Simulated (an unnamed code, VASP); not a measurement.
Two plane-wave programs on MgSe

File INCAR:

```
ALGO = Normal
EDIFF = 1E-6
ENCUT = 600
GGA = PE
GGA_COMPAT = False
ISIF = 2
ISMEAR = -1
LASPH = True
LCHARG = True
LELF = True
LREAL = False
LVHAR = True
LWAVE = False
NBANDS = 11
NELM = 120
PREC = Accurate
SIGMA = 0.02
```

The input KPOINTS:

```
k-points
0
Gamma
  8 8 8
```

The input POSCAR:

```
MgSe
1.0
    0.0000000000      2.9735414862      2.8843352416
    2.9735414862      0.0000000000      2.8843352416
    2.9735414862      2.9735414862      0.0000000000
Mg Se
1 1
Direct
    0.0000000000      0.0000000000      0.0000000000
    0.2500000000      0.2500000000      0.2500000000
```

Input for the unnamed code:

```yaml
crystal:
  lattice:
    - [0.0, 2.9735414862, 2.8843352416]
    - [2.9735414862, 0.0, 2.8843352416]
    - [2.9735414862, 2.9735414862, 0.0]
  atoms:
    - { symbol: Mg, position: [0.0, 0.0, 0.0] }
    - { symbol: Se, position: [0.25, 0.25, 0.25] }
kpoints:
  mp_grid: { grid: [8, 8, 8] }
  band_path:
    path:
      - [0.0, 0.0, 0.0]
      - [-0.5, -0.5, 0.0]
      - [-0.375, -0.375, 0.25]
      - [-0.375, 0.0, 0.375]
      - [0.0, 0.0, 0.5]
      - [-0.5, -0.25, 0.25]
    npoints: 1
hamiltonian:
  xc: pbe
scf:
  occupations: { method: fermi_dirac, width: 0.02 }
  n_extra_bands: 4
output:
  forces: true
  stress: true
  eigenvalues: true
  write_density: true
  write_potential: true
  elf: true
  volumetric_format: npy
```

Change from the starting cell: uniaxial_z strain -3.0%.

Alike in both runs: task single point; functional PBE; k mesh 8 × 8 × 8; occupations fermi-dirac, width 0.02 eV; no spin polarisation.

|  | VASP | unnamed code |
| --- | --- | --- |
| version | VASP 6.6.1 | unnamed code |
| potentials or method | VASP PAW PBE potentials, release 64 (Mg, Se) | plane waves, PAW |
| plane-wave cutoff (eV) | 600 | 420 |
| valence electrons in the cell | 8 | 26 |

|  | VASP | unnamed code | unnamed code less VASP |
| --- | --- | --- | --- |
| gap on the k mesh at the Fermi level (eV) | 2.72 | 2.72 | +0.007 |
| pressure (GPa) | 2.7 | 2.7 | +0.04 |
| traceless stress, the component that is largest in VASP (GPa) | 0.28 | 0.28 | -0.003 |

With one functional, cell and mesh, what is left measures potentials, basis and numerics. VASP's potentials hold 8 valence electrons a cell and the unnamed code's 26, so a difference there can come from the potentials and not from the codes.

Time and hardware:

- unnamed code: 1.9 s of wall time on 2 threads of an AMD EPYC 7R13 (Zen 3), started by `dft run input.yaml --threads 2 --pin off --max-ram 29491MiB --backend cpu --events-out ev --progress --plain --runs-dir out`.

Each run was timed once on a shared host, so it is rough. A time includes anything else that the run computed. The unnamed code was a development build.
